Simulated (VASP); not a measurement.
LiP3, 16 atoms in the cell. The structure is hexagonal, space group P6_3/mmc (No. 194). Conventional cell: a = 7.895 Å, b = 7.895 Å, c = 5.226 Å, α = 90.00°, β = 90.00°, γ = 120.00°. Li (site symmetry -6m2) has 12 P at 2.60 to 2.79 Å and 2 Li at 2.61 Å within 3.4 Å. Li (site symmetry -6m2) has 6 P at 2.67 Å within 3.5 Å. P (site symmetry m) has 4 P at 2.24 to 2.99 Å and 3 Li at 2.60 to 2.79 Å within 3.0 Å. 

* Program: VASP 6.6.1
* Task: single point
* Functional: PBE
* Potentials or basis: VASP PAW PBE potentials, release 64 (Li_sv, P)
* Cutoff: 520 eV
* k mesh: 6 × 6 × 8
* Occupations: gaussian, width 0.1 eV
* Spin: no spin polarisation
* Dipole correction: no
* Further INCAR settings: LREAL = Auto; ALGO = Fast; EDIFF = 1e-06; NBANDS = 50

Potentials or basis: VASP PAW PBE potentials, release 64 (Li_sv, P).

The run is started by

```console
$ cat potpaw_PBE.64/Li_sv/POTCAR potpaw_PBE.64/P/POTCAR > POTCAR
$ mpirun -np 1 vasp_std > vasp.out
```

Hardware: 1 thread of Oxide Virtual Turin-like Processor, with other jobs on the host.

Task: How long does it take, and how much memory?

Result: Run time: 47 min on 1 thread of Oxide Virtual Turin-like Processor (shared host), peak memory 0.51 GiB. Counts: scf iterations 30, k points 35.
